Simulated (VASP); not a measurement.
Li3Ta: single point with PBE

Li3Ta:

```xyz
4
Lattice="-1.8798 1.8798 4.6791 1.8798 -1.8798 4.6791 1.8798 1.8798 -4.6791" Properties=species:S:1:pos:R:3 pbc="T T T"
Li    0.0000    0.0000    4.6791
Li    1.8798    0.0000    2.3395
Li    0.0000    1.8798    2.3395
Ta    0.0000    0.0000    0.0000
```

- Program: VASP 6.6.1
- Task: single point
- Functional: PBE
- Potentials or basis: VASP PAW PBE potentials, release 64 (Li_sv, Ta_pv)
- Cutoff: 520 eV
- k mesh: 18 × 18 × 18
- Occupations: gaussian, width 0.1 eV
- Spin: no spin polarisation
- Dipole correction: no
- Further INCAR settings: ALGO = Fast; EDIFF = 1e-06; NBANDS = 18

```yaml
Band_gap_on_the_k_mesh: zero (bands 10 and 11 overlap by 0.54 eV)
```

Levels at points of the mesh, in eV from the Fermi level:
| k point | band 7 | band 8 | band 9 | band 10 | band 11 | band 12 | band 13 | band 14 |
| --- | --- | --- | --- | --- | --- | --- | --- | --- |
| (0.00, 0.00, 0.00) | -5.12 | -1.00 | -0.72 | 0.14 | 0.49 | 0.49 | 1.61 | 5.39 |
| (0.50, 0.00, 0.00) | -3.47 | -1.74 | -1.34 | -0.12 | 0.02 | 1.15 | 1.28 | 2.53 |
| (0.50, 0.50, 0.00) | -1.91 | -0.62 | -0.49 | -0.38 | 0.19 | 0.21 | 0.39 | 2.68 |
| (0.50, 0.50, 0.50) | -4.41 | -2.44 | -0.90 | 0.16 | 1.16 | 1.16 | 1.64 | 3.27 |

Wall time 74 min on 1 thread of Oxide Virtual Turin-like Processor (shared host), peak memory 0.61 GiB.

Caveat: spin-orbit coupling is left out, which moves the levels of the heavy elements.
